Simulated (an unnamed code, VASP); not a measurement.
Zr4Si8H in VASP and in the unnamed code

Contents of INCAR:

```
  PREC = Accurate
  ENCUT = 520
  EDIFF = 1E-6
  ISMEAR = 0
  SIGMA = 0.1
  LREAL = F
  LASPH = T
  NELM = 80
  ALGO = Normal
  ISIF = 2
  LWAVE = F
  LCHARG = T
  LDIPOL = T
  IDIPOL = 3
  DIPOL = 0.5 0.5 0.487
  GGA = PS
  LELF = T
  LVHAR = T
  LVACPOTAV = T
  NBANDS = 52
```

Contents of KPOINTS:

```
regular mesh
0
Gamma
  8 8 1
```

File POSCAR:

```
Zr4Si8H
1.0
    3.6567655750      0.0000000000      0.0000000000
    0.0000000000      3.6742585520      0.0000000000
    0.0000000000      0.0000000000     31.4530958601
Si Zr H
8 4 1
Direct
    0.2500000000      0.5000000000      0.2702436682
    0.7500000000      0.0000000000      0.2704583514
    0.2500000000      0.0000000000      0.3611375859
    0.7500000000      0.0000000000      0.4111138191
    0.2500000000      0.0000000000      0.5024279006
    0.7500000000      0.5000000000      0.5023556793
    0.2500000000      0.5000000000      0.5953667887
    0.7500000000      0.5000000000      0.6480932133
    0.7500000000      0.5000000000      0.3376312043
    0.2500000000      0.5000000000      0.4346202008
    0.7500000000      0.0000000000      0.5691137127
    0.2500000000      0.0000000000      0.6619846606
    0.2500000000      0.5000000000      0.7606682829
```

Input for the unnamed code:

```yaml
crystal:
  lattice:
    - [3.656765575, 0.0, 0.0]
    - [0.0, 3.674258552, 0.0]
    - [0.0, 0.0, 31.4530958601]
  atoms:
    - { symbol: Si, position: [0.25, 0.5, 0.2702436682] }
    - { symbol: Si, position: [0.75, 0.0, 0.2704583514] }
    - { symbol: Zr, position: [0.75, 0.5, 0.3376312043] }
    - { symbol: Si, position: [0.25, 0.0, 0.3611375859] }
    - { symbol: Si, position: [0.75, 0.0, 0.4111138191] }
    - { symbol: Zr, position: [0.25, 0.5, 0.4346202008] }
    - { symbol: Si, position: [0.25, 0.0, 0.5024279006] }
    - { symbol: Si, position: [0.75, 0.5, 0.5023556793] }
    - { symbol: Zr, position: [0.75, 0.0, 0.5691137127] }
    - { symbol: Si, position: [0.25, 0.5, 0.5953667887] }
    - { symbol: Si, position: [0.75, 0.5, 0.6480932133] }
    - { symbol: Zr, position: [0.25, 0.0, 0.6619846606] }
    - { symbol: H, position: [0.25, 0.5, 0.7606682829] }
basis:
  ecutwfc: 420
kpoints:
  mp_grid: { grid: [8, 8, 1] }
hamiltonian:
  xc: pbesol
scf:
  occupations: { method: gaussian, width: 0.1 }
output:
  forces: true
  stress: true
  eigenvalues: true
  write_density: true
  write_potential: true
  elf: true
  volumetric_format: npy
efield:
  axis: 3
  dipole_correction: true
  ramp_width: 0.04
```

Alike in both runs: task single point; functional PBEsol; k mesh 8 × 8 × 1; occupations gaussian, width 0.1 eV; no spin polarisation.

```csv
,VASP,unnamed code
version,VASP 6.6.1,unnamed code
potentials or method,"VASP PAW PBE potentials, release 64 (Si, Zr_sv, H)","scalar-relativistic, plane waves, PAW"
plane-wave cutoff (eV),520,420
valence electrons in the cell,81,81
```

```csv
,VASP,unnamed code,unnamed code less VASP
gap on the k mesh at the Fermi level (eV),none,none,-
rms of the force components (eV/Å),0.323,0.320,-0.0030
"work function, face that differs most (eV)",5.28,5.28,-0.002
```

VASP's potentials were made for PBE, not for PBEsol. A gap of «none» marks a metal or a gap that the smearing closes. The unnamed code's warnings: xc potential rough in thin density.

How long it took:

- unnamed code: 39 s of wall time on 2 threads of an Arm Neoverse V2, started by `dft run input.yaml --threads 2 --pin off --max-ram 5120MiB --backend cpu --events-out ev --progress --plain --runs-dir out`.

Each run was timed once on a host shared with other jobs, which can slow it. A time includes anything else that the run computed. The unnamed code was a development build.
